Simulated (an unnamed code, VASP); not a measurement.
# ZnSn4N in VASP and in the unnamed code

```
CELL_PARAMETERS angstrom
0.00000 4.06491 4.06491
4.06491 0.00000 4.06491
4.06491 4.06491 0.00000
ATOMIC_POSITIONS crystal
Zn 0.75000 0.75000 0.75000
Sn 0.87509 0.37497 0.37497
Sn 0.37497 0.37497 0.37497
Sn 0.37497 0.87509 0.37497
Sn 0.37497 0.37497 0.87509
N 0.00000 0.00000 0.00000
```

Change from the starting cell: species swapped into the CeYNi4 type (F-43m, No. 216).

Alike in both runs: task relaxation of cell and atoms; functional PBE; k mesh 4 × 4 × 4; occupations gaussian, width 0.1 eV; no spin polarisation.

|  | VASP | unnamed code |
| --- | --- | --- |
| version | VASP 6.6.1 | unnamed code |
| potentials or method | VASP PAW PBE potentials, release 64 (Zn, Sn_d, N), cutoff 600 eV | scalar-relativistic, plane waves, PAW |
| valence electrons in the cell | 73 | 73 |

|  | VASP | unnamed code | unnamed code less VASP |
| --- | --- | --- | --- |
| gap on the k mesh at the Fermi level, each at its own relaxed structure (eV) | none | none | - |
| relaxed volume (Å³/atom) | 25.91 | 25.83 | -0.084 |
| relaxed cell length with the largest relative difference (Å) | 6.035 | 6.029 | -0.0066 |

A gap of «none» marks a metal or a gap that the smearing closes.

Noted on VASP's run: the volume moved by over 15 %.

Cost of the runs:

- unnamed code: 19 s of wall time on 1 thread of an Intel Xeon at 2.7 GHz, started by `dft run input.yaml --threads 1 --pin off --max-ram 2560MiB --backend cpu --events-out ev --progress --plain --runs-dir out`.

Each time is that of a single run on a host shared with other jobs, which can slow it. The unnamed code's time covers its whole relaxation, of 3 steps. The unnamed code was a development build. These times show the scale of the cost.
